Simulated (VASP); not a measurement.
Sc12H (a cell with a defect), 13 atoms in the cell. The cell holds a defect, 13 atoms: a = 6.620 Å, b = 9.930 Å, c = 5.276 Å, α = 90.00°, β = 90.00°, γ = 120.00°. 

```yaml
Program: VASP 6.6.1
Task: single point
Functional: PBE
Potentials_or_basis: VASP PAW PBE potentials, release 64 (Sc_sv, H)
Cutoff: 520 eV
k_mesh: 3 × 2 × 3
Occupations: gaussian, width 0.05 eV
Spin: no spin polarisation
Dipole_correction: no
Further_INCAR_settings: ALGO = Normal; EDIFF = 1e-06; NBANDS = 78
```

Potentials or basis: VASP PAW PBE potentials, release 64 (Sc_sv, H).

Launch:

```bash
$ cat potpaw_PBE.64/Sc_sv/POTCAR potpaw_PBE.64/H/POTCAR > POTCAR
$ mpirun -np 1 vasp_std > vasp.out
```

Hardware: 1 thread of AMD EPYC 7R43 64-Core Processor (Zen 3) (shared host).

Problem. How long does it take, and how much memory?

Solution. Run time: 13 min on 1 thread of AMD EPYC 7R43 64-Core Processor (Zen 3), on a shared host, peak memory 0.43 GiB. Counts: scf iterations 20, k points 10.
